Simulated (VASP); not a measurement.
# Ga12O19 (a cell with a defect) in VASP: a series of runs

The runs below take Ga12O19 (a cell with a defect) through single point, with PBE.

Everything below comes from runs of VASP 6.6.1. Logs are shortened: lines on timing, memory, paths and dates and some standing lists are left out, and cuts for length are marked.

## 1. The cell of the first run

The cell holds a defect, 31 atoms: a = 9.250 Å, b = 5.877 Å, c = 6.416 Å, α = 103.29°, β = 103.90°, γ = 90.00°.

## 2. Single point, PBE

Input file INCAR:

```
PREC = Accurate
ENCUT = 520
EDIFF = 1E-6
ISMEAR = -1
SIGMA = 0.01
LREAL = Auto
LASPH = True
NELM = 120
ALGO = Normal
ISIF = 2
LWAVE = False
LCHARG = True
GGA = PE
LELF = True
LVHAR = True
NBANDS = 156
GGA_COMPAT = False
ISYM = -1
```

Input file KPOINTS:

```
explicit points
1
Reciprocal
  0.25000000   0.25000000   0.25000000 1
```

Input file POSCAR:

```
Ga12O19
1.0
    0.0000000000      9.2496621800      0.0000000000
   -1.3977182400      0.0000000000      5.7085775500
    6.2279771500     -1.5416103600      0.0067278600
Ga O
12 19
Direct
    0.1171563255      0.6685592288      0.6828018675
    0.2200065017      0.3199369542      0.3032295513
    0.3001696970      0.1931545971      0.8056058304
    0.0253973556      0.7947277041      0.1839024743
    0.4458657604      0.6781613359      0.6812601213
    0.5470355484      0.3137585397      0.3041151225
    0.6336815847      0.1976163840      0.8129697497
    0.3599136767      0.7937979494      0.1741782037
    0.7694075908      0.6662036312      0.6798457774
    0.8822017240      0.3162853778      0.3052074206
    0.9713178330      0.2160732724      0.8137755538
    0.6946180243      0.7990380856      0.1794215168
    0.1648549876      0.7340706824      0.0070724380
    0.1660567317      0.2573030541      0.9791466836
    0.2729722613      0.4260549482      0.6430406978
    0.0581889262      0.5593442565      0.3437846058
    0.0500373799      0.1189610351      0.2743377131
    0.2791146943      0.8770595618      0.6704175443
    0.4995963017      0.7401000742      0.0054002082
    0.4942409082      0.2526547763      0.9806410721
    0.6030784049      0.4293000298      0.6457458634
    0.3902976883      0.5620043571      0.3409024615
    0.3850424160      0.1082019819      0.3202497112
    0.6086862606      0.8837549730      0.6665123114
    0.8306663958      0.7403229038      0.0050969722
    0.8280484263      0.2610207225      0.9786118796
    0.9362131626      0.4423142146      0.6453767489
    0.7220166552      0.5670108300      0.3436018354
    0.7140685887      0.1162698819      0.3141210200
    0.9444763087      0.8779264062      0.7089961387
    0.9845810583      0.9868706370      0.5192493505
```

Potentials or basis: VASP PAW PBE potentials, release 64 (Ga_d, O).

Run with:

```console
$ cat potpaw_PBE.64/Ga_d/POTCAR potpaw_PBE.64/O/POTCAR > POTCAR
$ mpirun -np 1 vasp_std > vasp.out
```

OUTCAR:

```text
PREC = Accurate
   ENCUT = 520
   EDIFF = 1E-6
   ISMEAR = -1
   LREAL = Auto
   LASPH = True
   NELM = 120
   ISIF = 2
   GGA = PE
   ISYM = -1

 ion  position               nearest neighbor table
   1  0.117  0.669  0.683-  18 1.96  13 1.97  30 2.03  15 2.05  16 2.06  27 2.07
   2  0.220  0.320  0.303-  17 1.91  14 1.96  23 1.97  22 2.05  15 2.06  16 2.08
   3  0.300  0.193  0.806-  14 1.84  18 1.85  20 1.86  15 1.89
   4  0.025  0.795  0.184-  17 1.86  25 1.87  16 1.89  13 1.90  31 2.31
   5  0.446  0.678  0.681-  18 1.93  24 1.96  19 1.96  22 2.07  21 2.08  15 2.11
   6  0.547  0.314  0.304-  29 1.93  20 1.96  23 1.96  22 2.07  21 2.07  28 2.13
   7  0.634  0.198  0.813-  26 1.84  20 1.85  24 1.85  21 1.90
   8  0.360  0.794  0.174-  13 1.85  23 1.86  19 1.86  22 1.90
   9  0.769  0.666  0.680-  24 1.96  25 1.97  30 1.99  21 2.01  28 2.04  27 2.05
  10  0.882  0.316  0.305-  17 1.96  29 1.97  26 1.98  27 2.07  16 2.10  28 2.11
  11  0.971  0.216  0.814-  14 1.84  26 1.87  27 1.88  30 1.94  31 2.08
  12  0.695  0.799  0.179-  29 1.85  25 1.86  19 1.86  28 1.89
  13  0.165  0.734  0.007-   8 1.85   4 1.90   1 1.97
  14  0.166  0.257  0.979-   3 1.84  11 1.84   2 1.96
  15  0.273  0.426  0.643-   3 1.89   1 2.05   2 2.06   5 2.11
  16  0.058  0.559  0.344-   4 1.89   1 2.06   2 2.08  10 2.10
  17  0.050  0.119  0.274-   4 1.86   2 1.91  10 1.96
  18  0.279  0.877  0.670-   3 1.85   5 1.93   1 1.96
  19  0.500  0.740  0.005-   8 1.86  12 1.86   5 1.96
  20  0.494  0.253  0.981-   7 1.85   3 1.86   6 1.96
  21  0.603  0.429  0.646-   7 1.90   9 2.01   6 2.07   5 2.08
  22  0.390  0.562  0.341-   8 1.90   2 2.05   5 2.07   6 2.07
  23  0.385  0.108  0.320-   8 1.86   6 1.96   2 1.97
  24  0.609  0.884  0.667-   7 1.85   9 1.96   5 1.96
  25  0.831  0.740  0.005-  12 1.86   4 1.87   9 1.97
  26  0.828  0.261  0.979-   7 1.84  11 1.87  10 1.98
  27  0.936  0.442  0.645-  11 1.88   9 2.05   1 2.07  10 2.07
  28  0.722  0.567  0.344-  12 1.89   9 2.04  10 2.11   6 2.13
  29  0.714  0.116  0.314-  12 1.85   6 1.93  10 1.97
  30  0.944  0.878  0.709-  31 1.61  11 1.94   9 1.99   1 2.03
  31  0.985  0.987  0.519-  30 1.61  11 2.08   4 2.31

IMPORTANT INFORMATION: All symmetrisations will be switched off!
NOSYMM: (Re-)initialisation of all symmetry stuff for point group C_1.

----------------------------------------------------------------------------------------

                                     Primitive cell

  volume of cell :     328.9392

  direct lattice vectors                    reciprocal lattice vectors
     0.000000000  9.249662180  0.000000000     0.026753887  0.108112056  0.006550563
    -1.397718240  0.000000000  5.708577550    -0.000189185  0.000000000  0.175128666
     6.227977150 -1.541610360  0.006727860     0.160523321  0.000000000  0.039303377

  length of vectors
     9.249662180  5.877199497  6.415941641     0.111565663  0.175128768  0.165264914

  position of ions in fractional coordinates (direct lattice)
     0.117156325  0.668559229  0.682801867
     0.220006502  0.319936954  0.303229551
     0.300169697  0.193154597  0.805605830
     0.025397356  0.794727704  0.183902474
     0.445865760  0.678161336  0.681260121
     0.547035548  0.313758540  0.304115123
[... 23 lines left out ...]
     0.944476309  0.877926406  0.708996139
     0.984581058  0.986870637  0.519249350

  ion indices of the primitive-cell ions
   primitive index   ion index
                 1           1
                 2           2
                 3           3
                 4           4
                 5           5
                 6           6
[... 23 lines left out ...]
                30          30
                31          31

----------------------------------------------------------------------------------------

 KPOINTS: explicit points

Read explicit list of k-points.

 Found      1 k-points:

 Following reciprocal coordinates:
            Coordinates               Weight
  0.250000  0.250000  0.250000      1.000000
[... 27 lines left out ...]
   TEBEG  =    0.0;   TEEND  =   0.0 temperature during run
   PSTRESS=    0.0 pullay stress
   NELECT =     270.0000    total number of electrons
   NUPDOWN=      -1.0000    fix difference up-down
   EMIN   =  10.00;   EMAX   =-10.00  energy-range for DOS
   EFERMI =   0.00;   METHOD = LEGACY
   ISMEAR =    -1;   SIGMA  =   0.01  broadening in eV -4-tet -1-fermi 0-gaus
   EFERMI_NEDOS =   21; number of points for ismear=-14 and -15
   IALGO  =     38    algorithm
   IMIX   =      4    mixing-type and parameters
     AMIX     =   0.40;   BMIX     =  1.00
     AMIX_MAG =   1.60;   BMIX_MAG =  1.00
  volume/ion in A,a.u.               =      10.61        71.61
  Fermi-wavevector in a.u.,A,eV,Ry     =   1.532819  2.896608 31.967351  2.349534
  Thomas-Fermi vector in A             =   2.639972
   LORBIT       =      0    0 simple, 1 ext, 2 COOP (PROOUT), +10 PAW based schemes
   GGA     = PE    functional components
   LHFCALC =     F    Hartree Fock is set to
   AEXX    =    0.0000 exact exchange contribution
   IVDW    =     0    specifies the selected vdW correction
   LEPSILON=     F    determine dielectric tensor
   LRPA    =     F    only Hartree local field effects (RPA)
 non-spin polarized calculation
  energy-cutoff  :      520.00
  volume of cell :      328.94
 maximum number of plane-waves:      8866
 NGX is ok and might be reduce to    70

 number of electron     270.0000025 magnetization

 Free energy of the ion-electron system (eV)
  ---------------------------------------------------
  ext. energy  EPLUGINS =         0.00000000
  ---------------------------------------------------
  free energy    TOTEN  =      -181.67466810 eV

  energy without entropy =     -181.67466810  energy(sigma->0) =     -181.67466810

 E-fermi :   4.3195     XC(G=0): -11.5162

 val. band max:        3.9821439591   @ k =   0.2500   0.2500   0.2500
 cond. band min:       7.3619571474   @ k =   0.2500   0.2500   0.2500
 fundamental gap:      3.3798131883
 Fermi energy:         4.3195177383

 k-point     1 :       0.2500    0.2500    0.2500
  band No.  band energies     occupation
      1     -16.2855      2.00000
      2     -14.7424      2.00000
      3     -14.5122      2.00000
      4     -14.3386      2.00000
      5     -14.0412      2.00000
      6     -13.9834      2.00000
[... 139 lines left out ...]
    146      10.4999      0.00000
    147      10.8549      0.00000
 [bands above 147 left out]

------------------------ aborting loop because EDIFF is reached ----------------------------------------

  FORCE on cell =-STRESS in cart. coord.  units (eV):
  Direction    XX          YY          ZZ          XY          YZ          ZX
  --------------------------------------------------------------------------------------
  -------------------------------------------------------------------------------------
  Total        5.9262649      7.9667943     13.4807854      1.5590041      0.0110608     -4.3021289
  in kB       28.8652951     38.8041828     65.6613997      7.5935034      0.0538743    -20.9545511
  external PRESSURE =      44.4436259 kB  Pullay stress =       0.0000000 kB

 VOLUME and BASIS-vectors are now :
 -----------------------------------------------------------------------------
  energy-cutoff  :      520.00
  volume of cell :      328.94
      direct lattice vectors                 reciprocal lattice vectors
     0.000000000  9.249662180  0.000000000     0.026753887  0.108112056  0.006550563
    -1.397718240  0.000000000  5.708577550    -0.000189185  0.000000000  0.175128666
     6.227977150 -1.541610360  0.006727860     0.160523321  0.000000000  0.039303377

 POSITION                                       TOTAL-FORCE (eV/Angst)
 -----------------------------------------------------------------------------------
      3.31802      0.03104      3.82112         0.042038      0.049144     -0.063759
      1.44133      1.56752      1.82843        -0.029326     -0.011819     -0.033650
      4.74732      1.53454      1.10806        -0.028581      0.027578     -0.014680
      0.03453     -0.04859      4.53800         0.071271      0.008503      0.086830
      3.29499      3.07387      3.87592        -0.009300      0.001096     -0.006946
      1.45548      4.59107      1.79316        -0.024776      0.007276     -0.003805
[... 23 lines left out ...]
      3.18852      7.64309      5.01648         0.028411     -0.010641     -0.026263
      1.85451      8.30656      5.63712         0.183434     -0.220055     -0.092298
 -----------------------------------------------------------------------------------
    total drift:                               -0.002551     -0.015697      0.013706

  FREE ENERGIE OF THE ION-ELECTRON SYSTEM (eV)
  ---------------------------------------------------
  free  energy   TOTEN  =      -181.6746680982 eV

  energy  without entropy=     -181.6746680982  energy(sigma->0) =     -181.67466810
```

Wall time 3.3 min (1 thread of Intel Xeon Platinum 8259CL at 2.50GHz (Skylake/Cascade Lake), shared host); peak memory 0.38 GiB.

Results:

```yaml
Free_energy: -181.6747 eV
Pressure: 4.4 GPa
Largest_force: 0.301 eV/Å
Band_gap_on_the_k_mesh: 3.38 eV
```

Forces on the atoms (eV/Å):
```
Ga   0.042  0.049 -0.064
Ga  -0.029 -0.012 -0.034
Ga  -0.029  0.028 -0.015
Ga   0.071  0.009  0.087
Ga  -0.009  0.001 -0.007
Ga  -0.025  0.007 -0.004
Ga  -0.023 -0.005 -0.009
Ga  -0.009  0.007 -0.003
Ga  -0.004 -0.010 -0.031
Ga   0.017  0.045 -0.043
Ga   0.096  0.001  0.134
Ga  -0.004  0.022 -0.002
O   -0.019  0.004  0.004
O   -0.035  0.042  0.032
O   -0.006  0.016 -0.009
O   -0.016 -0.001  0.056
O   -0.023 -0.001  0.017
O   -0.049 -0.008  0.013
O   -0.019  0.004 -0.013
O   -0.007  0.006  0.000
O    0.003 -0.015 -0.026
O   -0.009 -0.002 -0.009
O    0.017  0.006 -0.021
O   -0.033  0.006  0.004
O   -0.047  0.025  0.013
O   -0.020 -0.008  0.022
O   -0.011  0.001  0.031
O   -0.018  0.010  0.003
O   -0.014  0.003 -0.010
O    0.028 -0.011 -0.026
O    0.183 -0.220 -0.092
```

## 3. Single point, PBE

Input file INCAR:

```
PREC     = Accurate       # precision mode
ENCUT    = 520            # plane-wave cutoff, eV
EDIFF    = 1E-6           # SCF threshold, eV
ISMEAR   = -1             # smearing method
SIGMA    = 0.01           # smearing width, eV
LREAL    = Auto         
LASPH    = T              # aspherical terms in the spheres
NELM     = 120            # most SCF steps
ALGO     = Normal         # electronic algorithm
ISIF     = 2              # what is computed and relaxed
LWAVE    = F              # write WAVECAR
LCHARG   = F              # write CHGCAR
GGA      = PE             # functional
NBANDS   = 156            # bands
GGA_COMPAT= F            
ISYM     = -1
```

KPOINTS is that of step 2.

Input file POSCAR:

```
Ga12O19
1.0
    0.0000000000      9.2496621800      0.0000000000
   -1.3977182400      0.0000000000      5.7085775500
    6.2279771500     -1.5416103600      0.0067278600
Ga O
12 19
Direct
    0.1113665935      0.6760921860      0.6802051899
    0.2241335897      0.3259395273      0.3058820828
    0.2989548129      0.1930992051      0.8063801713
    0.0221988236      0.7759884627      0.1711811400
    0.4466067161      0.6781507786      0.6817457114
    0.5477098589      0.3137687337      0.3045323123
    0.6337421727      0.1982258679      0.8117381919
    0.3598676656      0.7942995591      0.1729181010
    0.7735373763      0.6720966021      0.6824496265
    0.8764008802      0.3239691405      0.3024792050
    0.9681772112      0.1970889024      0.8008068485
    0.6933508831      0.7990584398      0.1801359461
    0.1656093832      0.7310287327      0.0068057722
    0.1628143169      0.2516779462      0.9805385776
    0.2716657315      0.4250096255      0.6420456610
    0.0576610987      0.5499530937      0.3397983678
    0.0488788661      0.1140265326      0.2768630846
    0.2796988158      0.8757924249      0.6716882458
    0.4993287947      0.7396844674      0.0051807306
    0.4940128077      0.2522642750      0.9803745633
    0.6033998897      0.4299853851      0.6447940188
    0.3906804615      0.5626968488      0.3399894698
    0.3848171359      0.1082973465      0.3191503643
    0.6085294032      0.8838611520      0.6656010056
    0.8274390555      0.7347937464      0.0065274199
    0.8289123072      0.2580214766      0.9782295563
    0.9355361483      0.4328499365      0.6414476411
    0.7207004503      0.5660922924      0.3426421567
    0.7146513920      0.1151603414      0.3152949445
    0.9434893801      0.8728223610      0.7114988748
    1.0092710019      1.0050964855      0.4665328117
```

Potentials or basis: VASP PAW PBE potentials, release 64 (Ga_d, O).

Run with:

```console
$ cat potpaw_PBE.64/Ga_d/POTCAR potpaw_PBE.64/O/POTCAR > POTCAR
$ mpirun -np 1 vasp_std > vasp.out
```

Wall time 3.4 min (1 thread of Intel Xeon Platinum 8259CL at 2.50GHz (Skylake/Cascade Lake), shared host); peak memory 0.38 GiB.

The run converged. Its results:

| Quantity | Value |
| --- | --- |
| Free energy | -181.6757 eV |
| Pressure | 4.5 GPa |
| Largest force | 0.303 eV/Å |
| Band gap on the k mesh | 3.39 eV |

Forces on the atoms (eV/Å):
```
Ga  -0.016 -0.032  0.033
Ga  -0.002  0.014  0.025
Ga   0.004 -0.014  0.000
Ga  -0.081  0.010 -0.133
Ga   0.021 -0.008  0.003
Ga   0.009  0.001  0.007
Ga   0.002 -0.010  0.008
Ga   0.015  0.006  0.020
Ga   0.029  0.012  0.029
Ga  -0.040 -0.042  0.059
Ga  -0.056 -0.007 -0.078
Ga   0.031 -0.017  0.020
O    0.019  0.013 -0.022
O    0.037 -0.026 -0.020
O    0.019 -0.017  0.001
O    0.023 -0.016 -0.038
O   -0.023  0.017  0.046
O    0.008 -0.006  0.013
O    0.005 -0.008 -0.006
O    0.018 -0.003  0.008
O    0.014 -0.008  0.004
O    0.003  0.002  0.022
O    0.034 -0.004 -0.007
O   -0.020 -0.004  0.020
O    0.029 -0.051 -0.038
O    0.019 -0.008  0.000
O    0.016  0.004 -0.062
O    0.000 -0.026  0.013
O    0.040  0.000 -0.016
O    0.027  0.008 -0.003
O   -0.185  0.221  0.094
```

Stress tensor (GPa, compression positive):
```
 2.89  0.77 -2.11
 0.77  3.90  0.00
-2.11  0.00  6.58
```

Levels at points of the mesh, in eV from the valence-band top:
```csv
k point,band 132,band 133,band 134,band 135,band 136,band 137,band 138,band 139
"(0.25, 0.25, 0.25)",-0.57,-0.47,-0.37,0.00,3.39,3.90,4.67,5.15
```

## 4. Single point, PBE

Input file INCAR:

```
SYSTEM = Ga12O19
PREC = Accurate ; ENCUT = 520
EDIFF = 1E-6 ; ISMEAR = -1
SIGMA = 0.01 ; LREAL = Auto
LASPH = .TRUE. ; NELM = 120
ALGO = Normal ; ISIF = 2
LWAVE = .FALSE. ; LCHARG = .TRUE.
GGA = PE ; LELF = .TRUE.
LVHAR = .TRUE. ; NBANDS = 156
GGA_COMPAT = .FALSE. ; ISYM = -1
```

KPOINTS is that of step 3.

Input file POSCAR:

```
Ga12O19
1.0
    0.0000000000      9.2496621800      0.0000000000
   -1.3977182400      0.0000000000      5.7085775500
    6.2279771500     -1.5416103600      0.0067278600
Ga O
12 19
Direct
    0.1109913380      0.6727608352      0.6803946110
    0.2244751262      0.3279960817      0.3039497513
    0.2977703250      0.1916597546      0.8049257751
    0.0217299580      0.7704016144      0.1690938106
    0.4467922366      0.6770552611      0.6829120251
    0.5478392715      0.3135338803      0.3050791577
    0.6319498155      0.1978321416      0.8106408343
    0.3597380802      0.7952358501      0.1730831098
    0.7743901765      0.6723774849      0.6835732008
    0.8749890322      0.3271632248      0.3004461901
    0.9663943018      0.1914526294      0.7991869129
    0.6930858421      0.7996138751      0.1813628841
    0.1653857436      0.7298074580      0.0075104957
    0.1614705108      0.2518021194      0.9777364734
    0.2715547051      0.4233201874      0.6408994849
    0.0564691842      0.5491708024      0.3416965085
    0.0468312871      0.1203546723      0.2623448804
    0.2804816461      0.8732412380      0.6774328333
    0.4996535953      0.7388697737      0.0066287590
    0.4931736989      0.2513866712      0.9808010833
    0.6028679472      0.4302377726      0.6446790163
    0.3902100652      0.5635220890      0.3399972497
    0.3846659204      0.1087509848      0.3196513390
    0.6083690496      0.8831046442      0.6658363332
    0.8266458804      0.7329673466      0.0068461763
    0.8269871183      0.2566688520      0.9759349769
    0.9353214075      0.4271660002      0.6402869847
    0.7198620364      0.5655235360      0.3427595365
    0.7162289585      0.1148708022      0.3180978298
    0.9433535516      0.8697824773      0.7032364968
    1.0255319889      1.0087785597      0.4468525054
```

Run with:

```console
$ cat potpaw_PBE.64/Ga_d/POTCAR potpaw_PBE.64/O/POTCAR > POTCAR
$ mpirun -np 1 vasp_std > vasp.out
```

Wall time 3.2 min (1 thread of Intel Xeon Platinum 8259CL at 2.50GHz (Skylake/Cascade Lake), shared host); peak memory 0.38 GiB.

Results (log left out):

| Item | Value |
| --- | --- |
| Free energy | -181.7100 eV |
| Pressure | 4.9 GPa |
| Largest force | 0.210 eV/Å |
| Band gap on the k mesh | 3.70 eV |

Forces on the atoms (eV/Å):
```
Ga   0.000  0.000  0.004
Ga  -0.016 -0.010 -0.007
Ga  -0.013  0.000 -0.009
Ga  -0.035  0.010 -0.036
Ga   0.012 -0.002  0.004
Ga  -0.008  0.003  0.001
Ga  -0.003  0.000 -0.005
Ga   0.008 -0.001  0.002
Ga   0.009  0.000  0.003
Ga  -0.012  0.002 -0.003
Ga  -0.013 -0.002 -0.010
Ga   0.006 -0.003  0.006
O   -0.009 -0.001 -0.011
O    0.012 -0.002  0.009
O    0.009 -0.002 -0.002
O   -0.002  0.005  0.005
O   -0.125  0.060  0.066
O   -0.016  0.002  0.008
O   -0.012  0.000 -0.009
O    0.009 -0.002  0.004
O    0.003 -0.006 -0.007
O    0.000  0.007  0.011
O    0.025 -0.001 -0.014
O   -0.025  0.002  0.010
O   -0.011  0.002 -0.006
O    0.010  0.006  0.009
O    0.003  0.004 -0.004
O   -0.004 -0.012  0.010
O    0.018  0.004 -0.016
O   -0.012  0.005  0.017
O    0.196 -0.067 -0.032
```

Stress tensor (GPa, compression positive):
```
 3.44  0.66 -2.61
 0.66  3.92  0.08
-2.61  0.08  7.41
```

Levels at points of the mesh, in eV from the valence-band top:
```
           k point  band 131  band 132  band 133  band 134  band 135  band 136  band 137  band 138  band 139  band 140
(0.25, 0.25, 0.25)     -0.84     -0.75     -0.64     -0.42      0.00      3.70      3.94      4.50      4.98      5.33
```

## 5. The runs side by side

| cell | gap on the mesh (eV) | pressure (GPa) | largest force (eV/Å) |
| --- | --- | --- | --- |
| as given, atomic positions A | 3.38 | 4.4 | 0.30 |
| as given, atomic positions B | 3.39 | 4.5 | 0.30 |
| as given, atomic positions C | 3.70 | 4.9 | 0.21 |

Alike in all rows: task single point; level PBE; potentials or basis VASP PAW PBE potentials, release 64 (Ga_d, O); no spin polarisation; k mesh 1 × 1 × 1, shifted; cutoff (eV) 520; smearing fermi-dirac 0.01 eV.

Absolute energies hang on the potentials; compare differences alone.
